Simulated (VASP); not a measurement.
Runs of VASP 6.6.1 on TmH2. The structure is that of space group P6_3/mmc (No. 194), or close to it. The cells are those of the table. The cell was generated, and may not be a known phase.

```csv
task,cell,k mesh,gap on the mesh (eV),pressure (GPa),relaxed volume (Å³/atom)
relaxation of cell and atoms,"relaxed from a = 3.621, b = 3.621, c = 5.482 Å, angles 90.0, 90.0, 120.0°, 6 atoms",12 × 12 × 8,none,0.0,10.44
single point,"a = 4.178, b = 4.178, c = 5.205 Å, angles 90.0, 90.0, 120.0°, 6 atoms",6 × 6 × 4,none,-12.7,-
relaxation of cell and atoms,"relaxed from a = 4.178, b = 4.178, c = 5.205 Å, angles 90.0, 90.0, 120.0°, 6 atoms",6 × 6 × 4,none,0.0,10.44
single point,"a = 3.612, b = 3.612, c = 5.508 Å, angles 90.0, 90.0, 120.0°, 6 atoms",12 × 12 × 8,none,0.6,-
single point,"a = 3.621, b = 3.621, c = 5.482 Å, angles 90.0, 90.0, 120.0°, 6 atoms",6 × 6 × 4,none,(a),-
```

Alike in all rows: level PBE; potentials or basis VASP PAW PBE potentials, release 64 (Tm_3, H), 4f in core; no spin polarisation; cutoff (eV) 500; smearing gaussian 0.1 eV.

Estimate the missing entries.

(a) 0.5.

Caveats: spin-orbit coupling is left out, which moves the levels of the heavy elements; the 4f electrons are frozen in the core, so they carry no moment and show no levels; the stress differs along the axes, from -16 to -6 GPa (at least some runs); the volume moved by over 15 % at a fixed basis, so the end points are rough (at least some runs).

A k mesh can miss the band edges, and the runs leave out spin-orbit coupling on Tm.

A gap of «none» marks levels without a gap at the run's occupations.

Wall times with 6 atoms in the input: PBE single point (3 runs), 16 to 58 s each; PBE cell relaxation (2 runs), 1.7 min each. They ran on one MPI rank of AMD EPYC 9R45 (Zen 5). Launch command: `mpirun -np 1 vasp_std > vasp.out`. This isn't a like-for-like benchmark. The hosts were shared with other jobs.
